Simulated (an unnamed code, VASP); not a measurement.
# Sb2S5: VASP beside the unnamed code

```
Sb S
1.0
     1.93476    1.11703   15.14064
    -1.93476    1.11703   15.14064
     0.00000   -2.23407   15.14064
Sb S
2 5
Direct
  0.37381 0.37381 0.37381
  0.62619 0.62619 0.62619
  0.73906 0.73906 0.73906
  0.26094 0.26094 0.26094
  0.00000 0.00000 0.00000
  0.47903 0.47903 0.47903
  0.52097 0.52097 0.52097
```

Alike in both runs: functional PBE; k mesh 4 × 4 × 4; occupations gaussian, width 0.15 eV; no spin polarisation.

The unnamed code relaxed the structure, and its values are those at the end. VASP's run is a single point on that final structure, the one shown.

```csv
,VASP,unnamed code
version,VASP 6.6.1,unnamed code
potentials or method,"VASP PAW PBE potentials, release 64 (Sb, S), cutoff 520 eV","scalar-relativistic, plane waves, PAW"
valence electrons in the cell,40,60
```

```csv
,VASP,unnamed code,unnamed code less VASP
gap on the k mesh at the Fermi level (eV),none,none,-
pressure (GPa),-0.3,0.0,+0.25
rms of the force components (eV/Å),0.073,0.014,-0.0585
```

A gap of «none» marks a metal or a gap that the smearing closes. VASP's potentials hold 40 valence electrons a cell and the unnamed code's 60, so a difference there can come from the potentials and not from the codes.

The k mesh is coarse, so the values compare programs but aren't converged. Spin-orbit coupling is off throughout.

How long it took:

- unnamed code: 39 s of wall time on 1 thread of an Intel Xeon Platinum 8259CL (Skylake/Cascade Lake), started by `dft run input.yaml --threads 1 --pin off --max-ram 2560MiB --backend cpu --events-out ev --progress --plain --runs-dir out`.

Each time is that of a single run on a shared host, so it is rough. The unnamed code's time covers its whole relaxation, of 7 steps. The unnamed code was a development build. These times show the scale of the cost.
